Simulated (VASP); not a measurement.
# Cr (Im-3m) in VASP: a series of runs, part 2 of 2

VASP 6.6.1. The steps go on from the part before.

## Step 3: Single point, PBEsol

This run uses another cell than the first one, of 10.33 Å³/atom.

INCAR

```
SYSTEM = Cr
ALGO = Normal ; EDIFF = 1E-7
ENCUT = 520 ; GGA = PS
ISIF = 2 ; ISMEAR = 0
LASPH = .TRUE. ; LCHARG = .FALSE.
LREAL = .FALSE. ; LWAVE = .FALSE.
NBANDS = 12 ; NELM = 100
PREC = Accurate ; SIGMA = 0.1
```

KPOINTS

```
k-points
0
G
  20 20 20
  0 0 0
```

POSCAR

```
Cr
1.0
   -1.3721129324      1.3721129324      1.3721129324
    1.3721129324     -1.3721129324      1.3721129324
    1.3721129324      1.3721129324     -1.3721129324
Cr
1
Direct
    0.0000000000      0.0000000000      0.0000000000
```

Potentials or basis: VASP PAW PBE potentials, release 64 (Cr_pv).

Command:

```console
$ cat potpaw_PBE.64/Cr_pv/POTCAR > POTCAR
$ mpirun -np 1 vasp_std > vasp.out
```

OUTCAR:

```text
SYSTEM = Cr
   EDIFF = 1E-7
   ENCUT = 520
   GGA = PS
   ISIF = 2
   ISMEAR = 0
   LASPH = .TRUE.
   LREAL = .FALSE.
   NELM = 100
   PREC = Accurate

 ion  position               nearest neighbor table
   1  0.000  0.000  0.000-

  LATTYP: Found a body centered cubic cell.
 ALAT       =     2.7442258648

  Lattice vectors:

 A1 = (  -1.3721129324,   1.3721129324,   1.3721129324)
 A2 = (   1.3721129324,  -1.3721129324,   1.3721129324)
[... 538 lines left out ...]
     10      19.6547      0.00000
     11      29.0342      0.00000
     12      31.8623      0.00000

 [... further k-points ...]

------------------------ aborting loop because EDIFF is reached ----------------------------------------

  FORCE on cell =-STRESS in cart. coord.  units (eV):
  Direction    XX          YY          ZZ          XY          YZ          ZX
  --------------------------------------------------------------------------------------
  -------------------------------------------------------------------------------------
  Total        1.5786108      1.5786108      1.5786108      0.0000000     -0.0000000      0.0000000
  in kB      244.7688196    244.7688196    244.7688196      0.0000000     -0.0000000      0.0000000
  external PRESSURE =     244.7688196 kB  Pullay stress =       0.0000000 kB

 VOLUME and BASIS-vectors are now :
 -----------------------------------------------------------------------------
  energy-cutoff  :      520.00
  volume of cell :       10.33
      direct lattice vectors                 reciprocal lattice vectors
    -1.372112932  1.372112932  1.372112932     0.000000000  0.364401492  0.364401492
     1.372112932 -1.372112932  1.372112932     0.364401492  0.000000000  0.364401492
     1.372112932  1.372112932 -1.372112932     0.364401492  0.364401492  0.000000000

 POSITION                                       TOTAL-FORCE (eV/Angst)
 -----------------------------------------------------------------------------------
      0.00000      0.00000      0.00000         0.000000      0.000000      0.000000
 -----------------------------------------------------------------------------------
    total drift:                                0.000000      0.000000      0.000000

  FREE ENERGIE OF THE ION-ELECTRON SYSTEM (eV)
  ---------------------------------------------------
  free  energy   TOTEN  =       -10.1887511437 eV

  energy  without entropy=      -10.1855573095  energy(sigma->0) =      -10.18715423
```

stdout:

```text
POSCAR found type information on POSCAR Cr
 POSCAR found :  1 types and       1 ions
 scaLAPACK will be used
 -----------------------------------------------------------------------------
|                                                                             |
|                                                                             |
|     You enforced a specific xc type in the INCAR file but a different       |
|     I HOPE YOU KNOW WHAT YOU ARE DOING!                                     |
|                                                                             |
 -----------------------------------------------------------------------------

 LDA part: xc-table for (Slater+PW92), standard interpolation
 POSCAR, INCAR and KPOINTS ok, starting setup
 FFT: planning ... GRIDC
 FFT: planning ... GRID_SOFT
 FFT: planning ... GRID
 WAVECAR not read
 entering main loop
```

It took 42 s on 1 thread of Intel Xeon 8259CL, shared host; peak memory 0.15 GiB.

What came out:

| Quantity | Value |
| --- | --- |
| Free energy | -10.1888 eV |
| Pressure | 24.5 GPa |
| Band gap on the k mesh | zero (bands 6 and 7 overlap by 3.95 eV) |

Caveat: the cell stands under pressure; an empty level that is flat over the whole mesh can mark a ghost state of the potentials, or a narrow d or f band; the PAW data sets were made with another functional, which shifts forces and pressure a little; the run has no spin polarisation.

## Step 4: Single point, PBEsol

This run uses another cell than the first one, of 10.71 Å³/atom.

INCAR

```
PREC = Accurate
ENCUT = 520
EDIFF = 1E-6
ISMEAR = 0
SIGMA = 0.1
LREAL = F
LASPH = T
NELM = 80
ALGO = Fast
ISIF = 2
LWAVE = F
LCHARG = F
GGA = PS
NBANDS = 12
```

KPOINTS

```
Automatic mesh
0
Gamma
  20 20 20
```

POSCAR

```
Cr
1.0
   -1.3888065158      1.3888065158      1.3888065158
    1.3888065158     -1.3888065158      1.3888065158
    1.3888065158      1.3888065158     -1.3888065158
Cr
1
Direct
    0.0000000000      0.0000000000      0.0000000000
```

Potentials or basis: VASP PAW PBE potentials, release 64 (Cr_pv).

Command:

```console
$ cat potpaw_PBE.64/Cr_pv/POTCAR > POTCAR
$ mpirun -np 1 vasp_std > vasp.out
```

OUTCAR:

```text
PREC = Accurate
   ENCUT = 520
   EDIFF = 1E-6
   ISMEAR = 0
   LREAL = F
   LASPH = T
   NELM = 80
   ISIF = 2
   GGA = PS

 ion  position               nearest neighbor table
   1  0.000  0.000  0.000-

  LATTYP: Found a body centered cubic cell.
 ALAT       =     2.7776130316

  Lattice vectors:

 A1 = (  -1.3888065158,   1.3888065158,   1.3888065158)
 A2 = (   1.3888065158,  -1.3888065158,   1.3888065158)
[... 539 lines left out ...]
     10      19.0649      0.00000
     11      27.9794      0.00000
     12      30.9108      0.00000

 [... further k-points ...]

------------------------ aborting loop because EDIFF is reached ----------------------------------------

  FORCE on cell =-STRESS in cart. coord.  units (eV):
  Direction    XX          YY          ZZ          XY          YZ          ZX
  --------------------------------------------------------------------------------------
  -------------------------------------------------------------------------------------
  Total        0.7733506      0.7733506      0.7733506      0.0000000     -0.0000000     -0.0000000
  in kB      115.6383269    115.6383269    115.6383269      0.0000000     -0.0000000     -0.0000000
  external PRESSURE =     115.6383269 kB  Pullay stress =       0.0000000 kB

 VOLUME and BASIS-vectors are now :
 -----------------------------------------------------------------------------
  energy-cutoff  :      520.00
  volume of cell :       10.71
      direct lattice vectors                 reciprocal lattice vectors
    -1.388806516  1.388806516  1.388806516     0.000000000  0.360021352  0.360021352
     1.388806516 -1.388806516  1.388806516     0.360021352  0.000000000  0.360021352
     1.388806516  1.388806516 -1.388806516     0.360021352  0.360021352  0.000000000

 POSITION                                       TOTAL-FORCE (eV/Angst)
 -----------------------------------------------------------------------------------
      0.00000      0.00000      0.00000         0.000000      0.000000     -0.000000
 -----------------------------------------------------------------------------------
    total drift:                                0.000000      0.000000      0.000000

  FREE ENERGIE OF THE ION-ELECTRON SYSTEM (eV)
  ---------------------------------------------------
  free  energy   TOTEN  =       -10.2312969359 eV

  energy  without entropy=      -10.2281476895  energy(sigma->0) =      -10.22972231
```

OSZICAR:

```text
N       E                     dE             d eps       ncg     rms          rms(c)
DAV:   1     0.776614160364E+02    0.77661E+02   -0.70729E+03  6192   0.122E+03
DAV:   2    -0.108884637871E+02   -0.88550E+02   -0.85379E+02  6292   0.297E+02
DAV:   3    -0.119914938667E+02   -0.11030E+01   -0.10966E+01  6680   0.397E+01
DAV:   4    -0.119967693818E+02   -0.52755E-02   -0.52754E-02  6560   0.274E+00
DAV:   5    -0.119968287705E+02   -0.59389E-04   -0.59389E-04  6668   0.267E-01    0.151E+01
RMM:   6    -0.102664177552E+02    0.17304E+01   -0.38991E+00  6593   0.237E+01    0.178E+00
RMM:   7    -0.102444589349E+02    0.21959E-01   -0.67310E-02  6864   0.312E+00    0.101E+00
RMM:   8    -0.102313950629E+02    0.13064E-01   -0.61558E-03  7077   0.105E+00    0.174E-01
RMM:   9    -0.102312891265E+02    0.10594E-03   -0.13930E-03  7179   0.557E-01    0.384E-02
RMM:  10    -0.102312954375E+02   -0.63109E-05   -0.20246E-04  7462   0.217E-01    0.119E-02
RMM:  11    -0.102312980086E+02   -0.25712E-05   -0.46401E-05  7117   0.944E-02    0.907E-03
RMM:  12    -0.102312966021E+02    0.14066E-05   -0.11318E-05  7031   0.471E-02    0.497E-03
RMM:  13    -0.102312969359E+02   -0.33380E-06   -0.27711E-06  4631   0.223E-02
   1 F= -.10231297E+02 E0= -.10229722E+02  d E =-.314925E-02
```

It took 51 s on 1 thread of Intel Xeon 8259CL, shared host; peak memory 0.15 GiB.

What came out:

- Free energy: -10.2313 eV
- Pressure: 11.6 GPa
- Band gap on the k mesh: zero (bands 6 and 7 overlap by 3.75 eV)

Levels at points of the mesh, in eV from the Fermi level:
```csv
k point,band 4,band 5,band 6,band 7,band 8,band 9
"(0.00, 0.00, 0.00)",-8.16,-1.03,-1.03,-1.03,1.20,1.20
"(0.50, 0.00, 0.00)",-4.87,-2.76,1.23,1.30,1.60,3.16
"(0.50, 0.50, 0.50)",-4.86,-4.86,2.72,2.72,2.72,7.11
```

Caveat: the cell stands under pressure; the PAW data sets were made with another functional, which shifts forces and pressure a little; the run has no spin polarisation. Spin polarisation is off, so any magnetic state and its effect on volume and gap are missing.

## Step 5: Summary

```tsv
task	cell	cutoff (eV)	gap on the mesh (eV)	pressure (GPa)
relaxation of cell and atoms	relaxed from a = 2.438 Å, angles 109.5°, 1 atom	600	none	0.0
single point	a = 2.377 Å, angles 109.5°, 1 atom	520	none	24.5
single point	a = 2.405 Å, angles 109.5°, 1 atom	520	none	11.6
```

Alike in all rows: level PBEsol; potentials or basis VASP PAW PBE potentials, release 64 (Cr_pv); no spin polarisation; k mesh 20 × 20 × 20; smearing gaussian 0.1 eV.

Caveats: the PAW data sets were made with another functional, which shifts forces and pressure a little; the run has no spin polarisation; the cell stands under pressure (at least some runs); an empty level that is flat over the whole mesh can mark a ghost state of the potentials, or a narrow d or f band (at least some runs).

Total energies depend on the potentials used, so only differences within one code and one set of settings carry meaning.
